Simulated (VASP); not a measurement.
# MoS2 (R3m) in VASP: settings compared

The runs below take MoS2 through elastic constants, vibrations by perturbation theory, with PBEsol, PBE.

Program: VASP 6.6.1. These are calculated values, not measurements. Logs are shortened: lines on timing, memory, paths and dates and some standing lists are left out, and cuts for length are marked.

### 1 The cell of the first run

Symmetry: R3m, No. 160, trigonal system. The conventional cell has a = 3.160 Å, b = 3.160 Å, c = 18.450 Å, α = 90.00°, β = 90.00°, γ = 120.00°. Within 3.2 Å of Mo (site symmetry 3m) lie 6 S at 2.39 Å and 6 Mo at 3.16 Å. Within 3.2 Å of S (site symmetry 3m) lie 3 Mo at 2.39 Å and 7 S at 3.08 to 3.16 Å. S (site symmetry 3m) has 3 Mo at 2.39 Å and 7 S at 3.08 to 3.16 Å within 3.2 Å.

### 2 Elastic constants, PBEsol

The input, INCAR:

```
PREC = Accurate
ENCUT = 600
EDIFF = 1E-8
ISMEAR = -1
SIGMA = 0.05
LREAL = F
LASPH = T
NELM = 100
ALGO = Normal
ISIF = 3
LWAVE = F
LCHARG = F
GGA = PS
IBRION = 6
NFREE = 2
POTIM = 0.015
NSW = 1
```

The input, KPOINTS:

```
regular mesh
0
Gamma
  8 8 8
```

The input, POSCAR:

```
MoS2
1.0
    1.5800000000      0.9122134253      6.1500000000
   -1.5800000000      0.9122134253      6.1500000000
    0.0000000000     -1.8244268506      6.1500000000
Mo S
1 2
Direct
    0.0000000000      0.0000000000      0.0000000000
    0.4170000000      0.4170000000      0.4170000000
    0.2500000000      0.2500000000      0.2500000000
```

Potentials or basis: VASP PAW PBE potentials, release 64 (Mo_sv, S).

The run is started by

```sh
$ cat potpaw_PBE.64/Mo_sv/POTCAR potpaw_PBE.64/S/POTCAR > POTCAR
$ mpirun -np 1 vasp_std > vasp.out
```

OUTCAR:

```text
PREC = Accurate
   ENCUT = 600
   EDIFF = 1E-8
   ISMEAR = -1
   LREAL = F
   LASPH = T
   NELM = 100
   ISIF = 3
   GGA = PS
   IBRION = 6
   NFREE = 2
   POTIM = 0.015
   NSW = 1

 ion  position               nearest neighbor table
   1  0.000  0.000  0.000-   3 2.39   3 2.39   3 2.39   2 2.39   2 2.39   2 2.39
   2  0.417  0.417  0.417-   1 2.39   1 2.39   1 2.39
   3  0.250  0.250  0.250-   1 2.39   1 2.39   1 2.39

  LATTYP: Found a trigonal (rhomboedric) cell.
 ALAT       =     6.4149071181
 COS(alpha) =     0.8786713335

  Lattice vectors:

 A1 = (   1.5800000000,   0.9122134253,   6.1500000000)
 A2 = (  -1.5800000000,   0.9122134253,   6.1500000000)
 A3 = (   0.0000000000,  -1.8244268506,   6.1500000000)

Analysis of symmetry for initial positions (statically):
=====================================================================
 Subroutine PRICEL returns:
 Original cell was already a primitive cell.

 Routine SETGRP: Setting up the symmetry group for a
 trigonal (rhombohedral) supercell.

 Subroutine GETGRP returns: Found  6 space group operations
 (whereof  6 operations were pure point group operations)
 out of a pool of 12 trial point group operations.

The static configuration has the point symmetry C_3v.

Analysis of symmetry for dynamics (positions and initial velocities):
=====================================================================
 Subroutine PRICEL returns:
 Original cell was already a primitive cell.

 Routine SETGRP: Setting up the symmetry group for a
 trigonal (rhombohedral) supercell.

 Subroutine GETGRP returns: Found  6 space group operations
 (whereof  6 operations were pure point group operations)
 out of a pool of 12 trial point group operations.

The dynamic configuration has the point symmetry C_3v.

 Subroutine INISYM returns: Found  6 space group operations
[... 351 lines left out ...]

 k-point     1 :       0.0000    0.0000    0.0000
  band No.  band energies     occupation
      1     -53.8950      2.00000
      2     -28.0971      2.00000
      3     -27.8575      2.00000
      4     -27.8575      2.00000
      5      -7.5208      2.00000
      6      -5.7925      2.00000
[... 457 lines left out ...]
      4     -27.9049      2.00000
      5      -6.5756      2.00000
      6      -5.6051      2.00000
[... 9 lines left out ...]
     16      10.0849      0.00000
     17      10.6068      0.00000

 [... further k-points ...]
[... 5 lines left out ...]
  --------------------------------------------------------------------------------------
  -------------------------------------------------------------------------------------
  Total       -0.3720445     -0.3720445      0.3206183      0.0000000      0.0000000      0.0000000
  in kB      -11.2079343    -11.2079343      9.6587078      0.0000000      0.0000000      0.0000000
  external PRESSURE =      -4.2523870 kB  Pullay stress =       0.0000000 kB
[... 18 lines left out ...]
  FREE ENERGIE OF THE ION-ELECTRON SYSTEM (eV)
  ---------------------------------------------------
  free  energy   TOTEN  =       -23.4467967179 eV

  energy  without entropy=      -23.4467954863  energy(sigma->0) =      -23.44679610

 INTERNAL STRAIN TENSORS FROM STRAINED CELLS
 ============================================

 INTERNAL STRAIN TENSOR FOR ION    1 for displacements in x,y,z  (eV/Angst):
          X           Y           Z          XY          YZ          ZX
  --------------------------------------------------------------------------------
  x     0.00000     0.00000     0.00000    -7.22246     0.00000    -0.10053
  y    -7.23171     7.24136    -0.00000    -0.00001    -0.18702     0.00011
  z    -0.18615    -0.18659    -0.19521     0.00010    -0.00174     0.00045

 INTERNAL STRAIN TENSORS FROM DISPLACED ATOMS
 ============================================

 INTERNAL STRAIN TENSOR FOR ION    1 for displacements in x,y,z  (eV/Angst):
          X           Y           Z          XY          YZ          ZX
  --------------------------------------------------------------------------------
  x     0.00000     0.00000     0.00000    -7.21934     0.00000    -0.10472
  y    -7.21934     7.21934     0.00000     0.00000    -0.10472     0.00000
  z    -0.18383    -0.18383    -0.11094     0.00000     0.00000     0.00000

 INTERNAL STRAIN TENSOR FOR ION    3 for displacements in x,y,z  (eV/Angst):
          X           Y           Z          XY          YZ          ZX
  --------------------------------------------------------------------------------
  x     0.00000    -0.00000     0.00000     3.55851    -0.00000    14.69029
  y     3.55851    -3.55851     0.00000     0.00000    14.69029     0.00000
  z    10.64740    10.64740    29.72979     0.00000     0.00000     0.00000

 Eigenvectors and eigenvalues of the dynamical matrix
 ----------------------------------------------------

   1 f  =   14.127760 THz    88.767337 2PiTHz  471.251362 cm-1    58.427696 meV
             X         Y         Z           dx          dy          dz
      0.000000  0.000000  0.000000     0.000000    0.000000   -0.632535
      0.000000  0.000000  7.693650    -0.000000   -0.000000    0.521916
      0.000000  0.000000  4.612500     0.000000   -0.000000    0.572279
[... 43 lines left out ...]
   9 f/i=    0.000528 THz     0.003314 2PiTHz    0.017596 cm-1     0.002182 meV
             X         Y         Z           dx          dy          dz
      0.000000  0.000000  0.000000     0.000000    0.000000   -0.774204
      0.000000  0.000000  7.693650     0.000000    0.000000   -0.447548
      0.000000  0.000000  4.612500     0.000000    0.000000   -0.447560

--------------------------------------------------------------------------------------------------------

 ELASTIC MODULI CONTR FROM IONIC RELAXATION (kBar)
 Direction    XX          YY          ZZ          XY          YZ          ZX
 --------------------------------------------------------------------------------
 XX        -407.8616   -259.3888   -938.0061      0.0000      5.3493      0.0000
 YY        -259.3888   -407.8616   -938.0061     -0.0000     -5.3493      0.0000
 ZZ        -938.0061   -938.0061  -2637.4172      0.0000     -0.0000      0.0000
 XY           0.0000     -0.0000      0.0000    -74.2364      0.0000      5.3493
 YZ           5.3493     -5.3493     -0.0000      0.0000  -1305.1059     -0.0000
 ZX           0.0000      0.0000      0.0000      5.3493     -0.0000  -1305.1055
 --------------------------------------------------------------------------------

 TOTAL ELASTIC MODULI (kBar)
 Direction    XX          YY          ZZ          XY          YZ          ZX
 --------------------------------------------------------------------------------
 XX        2236.9001    583.3484     99.2462      0.0000     30.7053      0.0000
 YY         583.3484   2236.9001     99.2462     -0.0000    -30.7053      0.0000
 ZZ          99.2462     99.2462    277.7387      0.0000     -0.0000      0.0000
 XY           0.0000     -0.0000      0.0000    826.7758      0.0000     30.7054
 YZ          30.7053    -30.7053     -0.0000      0.0000    147.5839     -0.0000
 ZX           0.0000      0.0000      0.0000     30.7054     -0.0000    147.5840
 --------------------------------------------------------------------------------
```

stdout:

```text
POSCAR found type information on POSCAR MoS
 POSCAR found :  2 types and       3 ions
 scaLAPACK will be used
 -----------------------------------------------------------------------------
|                                                                             |
|                                                                             |
|     You enforced a specific xc type in the INCAR file but a different       |
|     I HOPE YOU KNOW WHAT YOU ARE DOING!                                     |
[... 48 lines left out ...]
 Finite differences progress:
 bond charge predicted
 Finite differences progress:
 bond charge predicted
 Finite differences progress:
 bond charge predicted
 Finite differences progress:
 bond charge predicted
 Finite differences progress:
 bond charge predicted
 Finite differences progress:
 bond charge predicted
 Finite differences progress:
```

Run time: 1.8 h. Hardware: 1 thread of Intel Xeon 6975P-C (Granite Rapids), shared host; peak memory 0.71 GiB.

Results:

* Voigt bulk modulus: 71 GPa
* Highest phonon frequency at Γ, LO-TO splitting left out: 471 cm⁻¹

Phonon frequencies in cm⁻¹ (negative: imaginary):
```
              q point                    frequencies
(0.000, 0.000, 0.000)  0 0 0 290 290 387 387 413 471
```

Elastic tensor in Voigt notation (GPa, in the Cartesian axes of the cell as first typed):
```
223  58  11   3   0   0
 58 223  11  -3   0   0
 11  11  30   0   0   0
  3  -3   0  15   0   0
  0   0   0   0  15   3
  0   0   0   0   3  83
```

Clamped-ion elastic tensor (GPa):
```
264  84 105   3   0   0
 84 264 105  -3   0   0
105 105 294   0   0   0
  3  -3   0 145   0   0
  0   0   0   0 145   3
  0   0   0   0   3  90
```

On the elastic constants: the pressures along x, y and z are −0.65, −0.65 and 2.3 GPa, from the first "in kB" line of OUTCAR. That line isn't among those quoted here. With IBRION = 6, VASP's tables follow a convention in which the nine constants of the upper-left block (C11, C12, …, C33) lack the cell's pressure, while stability, moduli and sound speeds follow from the slopes of stress against strain, which include it. So each of those nine had the mean of the pressures along its two axes added, and the others, such as C44, are unchanged. For a stress that isn't hydrostatic this is approximate, and the constants may still be off by about 2.9 GPa. That makes C11 223 GPa in place of 224, and the Voigt bulk modulus 71 GPa in place of 70. The table in the OUTCAR excerpt is as VASP printed it.

Caveat: the PAW data sets were made with another functional, which shifts forces and pressure a little.

### 3 Vibrations by perturbation theory, PBE

The input, INCAR:

```
PREC = Accurate
ENCUT = 520
EDIFF = 1E-8
ISMEAR = -1
SIGMA = 0.05
LREAL = False
LASPH = True
NELM = 80
ALGO = Normal
ISIF = 2
LWAVE = False
LCHARG = False
GGA = PE
IBRION = 8
NSW = 1
```

The input, KPOINTS:

```
Automatic mesh
0
Gamma
  10 10 10
```

POSCAR is that of step 2.

Potentials or basis: VASP PAW PBE potentials, release 64 (Mo_sv, S).

The run is started by

```sh
$ cat potpaw_PBE.64/Mo_sv/POTCAR potpaw_PBE.64/S/POTCAR > POTCAR
$ mpirun -np 1 vasp_std > vasp.out
```

OUTCAR:

```text
PREC = Accurate
   ENCUT = 520
   EDIFF = 1E-8
   ISMEAR = -1
   LREAL = False
   LASPH = True
   NELM = 80
   ISIF = 2
   GGA = PE
   IBRION = 8
   NSW = 1

 ion  position               nearest neighbor table
   1  0.000  0.000  0.000-   3 2.39   3 2.39   3 2.39   2 2.39   2 2.39   2 2.39
   2  0.417  0.417  0.417-   1 2.39   1 2.39   1 2.39
   3  0.250  0.250  0.250-   1 2.39   1 2.39   1 2.39

  LATTYP: Found a trigonal (rhomboedric) cell.
 ALAT       =     6.4149071181
 COS(alpha) =     0.8786713335

  Lattice vectors:

 A1 = (   1.5800000000,   0.9122134253,   6.1500000000)
 A2 = (  -1.5800000000,   0.9122134253,   6.1500000000)
 A3 = (   0.0000000000,  -1.8244268506,   6.1500000000)

Analysis of symmetry for initial positions (statically):
=====================================================================
 Subroutine PRICEL returns:
 Original cell was already a primitive cell.

 Routine SETGRP: Setting up the symmetry group for a
 trigonal (rhombohedral) supercell.

 Subroutine GETGRP returns: Found  6 space group operations
 (whereof  6 operations were pure point group operations)
 out of a pool of 12 trial point group operations.

The static configuration has the point symmetry C_3v.

Analysis of symmetry for dynamics (positions and initial velocities):
=====================================================================
 Subroutine PRICEL returns:
 Original cell was already a primitive cell.

 Routine SETGRP: Setting up the symmetry group for a
 trigonal (rhombohedral) supercell.

[... 680 lines left out ...]

------------------------ aborting loop because EDIFF is reached ----------------------------------------

[... ionic steps 11 to 11 ...]

--------------------------------------- Ionic step       12  -------------------------------------------

 Free energy of the ion-electron system (eV)
  ---------------------------------------------------
  ---------------------------------------------------
  free energy    TOTEN  =        -0.13395605 eV

  energy without entropy =       -0.13395605

------------------------ aborting loop because EDIFF is reached ----------------------------------------

 INTERNAL STRAIN TENSOR  FOR ION    3  DIRECTION 3   (eV/Angst):
 -----------------------------------------------------------------------------
    10.77303  0.00000  0.00000
     0.00000 10.77303  0.00000
     0.00000  0.00000 29.37393

 INTERNAL STRAIN TENSOR FOR ION    3 for displacements in x,y,z  (eV/Angst):
          X           Y           Z          XY          YZ          ZX
  --------------------------------------------------------------------------------
  x    -0.00000     0.00000     0.00000     3.65468     0.00000    14.51303
  y     3.65468    -3.65468     0.00000     0.00000    14.91549     0.00000
  z    10.77303    10.77303    29.37393     0.00000     0.00000    -0.00000

 SECOND DERIVATIVES (NOT SYMMETRIZED)
 ------------------------------------
               1X          1Y          1Z          2X          2Y          2Z          3X          3Y          3Z
  1X   -21.304083    0.000000    0.000000   10.586989    0.000000    0.000000   10.717093    0.000000    0.000000
  1Y     0.000000  -21.304083    0.000000   -0.000000   10.586989    0.000000    0.000000   10.717093    0.000000
  1Z     0.000000    0.000000  -31.762236    0.000000    0.000000   15.719946    0.000000    0.000000   16.042291
  2X    10.584929    0.000000   -0.000000  -10.252663    0.000000   -0.000000   -0.332266   -0.000000   -0.000000
  2Y     0.000000   10.584929    0.000000   -0.000000  -10.252663    0.000000    0.000000   -0.332266    0.000000
  2Z     0.000000    0.000000   15.720323    0.000000    0.000000  -18.082345    0.000000    0.000000    2.362022
  3X    10.715913    0.000000    0.000000   -0.333174   -0.000000    0.000000  -10.382739    0.000000    0.000000
  3Y     0.000000   10.715913    0.000000    0.000000   -0.333174    0.000000    0.000000  -10.382739   -0.000000
  3Z     0.000000    0.000000   16.054222    0.000000    0.000000    2.355663    0.000000    0.000000  -18.409885

 Eigenvectors and eigenvalues of the dynamical matrix
 ----------------------------------------------------

   1 f  =   14.214752 THz    89.313922 2PiTHz  474.153095 cm-1    58.787465 meV
             X         Y         Z           dx          dy          dz
      0.000000  0.000000  0.000000    -0.000000    0.000000   -0.632486
      0.000000  0.000000  7.693650     0.000000    0.000000    0.521790
      0.000000  0.000000  4.612500     0.000000   -0.000000    0.572449
[... 43 lines left out ...]
   9 f/i=    0.001355 THz     0.008513 2PiTHz    0.045194 cm-1     0.005603 meV
             X         Y         Z           dx          dy          dz
      0.000000  0.000000  0.000000    -0.000000    0.000000    0.774241
      0.000000  0.000000  7.693650    -0.000000    0.000000    0.447515
      0.000000  0.000000  4.612500    -0.000000    0.000000    0.447529

--------------------------------------------------------------------------------------------------------

 ELASTIC MODULI CONTR FROM IONIC RELAXATION (kBar)
 Direction    XX          YY          ZZ          XY          YZ          ZX
 --------------------------------------------------------------------------------
 XX        -410.7994   -257.0029   -916.3263      0.0000      7.0586      0.0000
 YY        -257.0029   -410.7994   -916.3263      0.0000     -7.0586      0.0000
 ZZ        -916.3263   -916.3263  -2514.8225      0.0000     -0.0000      0.0000
 XY           0.0000      0.0000      0.0000    -76.8982      0.0000      5.9760
 YZ           7.0586     -7.0586     -0.0000      0.0000  -1336.9223     -0.0000
 ZX           0.0000      0.0000      0.0000      5.9760     -0.0000  -1259.1055
 --------------------------------------------------------------------------------
```

OSZICAR:

```text
N       E                     dE             d eps       ncg     rms          rms(c)
DAV:   1     0.191632854942E+03    0.19163E+03   -0.13696E+04  3960   0.144E+03
DAV:   2    -0.163772110368E+02   -0.20801E+03   -0.20544E+03  5236   0.357E+02
DAV:   3    -0.231420179068E+02   -0.67648E+01   -0.67221E+01  4669   0.624E+01
[... 122 lines left out ...]
RMM:   9    -0.133956367992E+00   -0.34578E-05   -0.20017E-08  6691   0.660E-04    0.195E-04
RMM:  10    -0.133956231545E+00    0.13645E-06   -0.55740E-09  6385   0.202E-04    0.535E-05
RMM:  11    -0.133955960308E+00    0.27124E-06    0.26031E-10  6859   0.681E-05    0.153E-05
RMM:  12    -0.133955985695E+00   -0.25387E-07   -0.19886E-08  6368   0.299E-05    0.672E-06
RMM:  13    -0.133956048023E+00   -0.62328E-07   -0.51953E-09  6311   0.112E-05    0.188E-06
RMM:  14    -0.133956053526E+00   -0.55038E-08    0.10982E-08  6097   0.428E-06    0.106E-06
 Linear response finished
```

Wall time 58 min (1 thread of Intel Xeon 6975P-C (Granite Rapids), shared host); peak memory 1.3 GiB.

What came out:

```yaml
Highest_phonon_frequency_at_Γ_LO-TO_splitting_left_out: 474 cm⁻¹
```

Phonon frequencies in cm⁻¹ (negative: imaginary):
```tsv
q point	frequencies
(0.000, 0.000, 0.000)	0 0 0 291 291 388 388 418 474
```

Caveat: the cell stands under pressure or tension, which shifts response properties.
